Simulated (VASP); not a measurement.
A run of VASP 6.6.1:

File INCAR:

```
ALGO = Normal
EDIFF = 1E-6
ENCUT = 520
GGA = PE
ISIF = 2
ISMEAR = 0
LASPH = True
LCHARG = False
LREAL = False
LWAVE = False
NBANDS = 30
NELM = 100
PREC = Accurate
SIGMA = 0.1
```

KPOINTS

```
k-points
0
Gamma
  4 4 4
```

File POSCAR:

```
La3N2
1.0
    6.6762131361     -1.9706015823      0.0000000000
    6.6762131361      1.9706015823      0.0000000000
   -2.2047762209      0.0000000000      5.0302686813
La N
3 2
Direct
    0.2721855688      0.3348139465      0.3114109268
    0.6651860535      0.7278144312      0.6885890732
    0.5890679786      0.4109320214      0.0000000000
    0.6719378632      0.7124992155      0.2197852764
    0.2875007845      0.3280621368      0.7802147236
```

Potentials or basis: VASP PAW PBE potentials, release 64 (La, N).

The run is started by

```console
$ cat potpaw_PBE.64/La/POTCAR potpaw_PBE.64/N/POTCAR > POTCAR
$ mpirun -np 1 vasp_std > vasp.out
```

Hardware: 1 thread of Intel(R) Xeon(R) Platinum 8488C (Sapphire Rapids) (shared host).

Estimate the wall time of this run.

Run time: 3.6 min on 1 thread of Intel(R) Xeon(R) Platinum 8488C (Sapphire Rapids) (shared host), peak memory 0.4 GiB. Counts: scf iterations 15, k points 24.
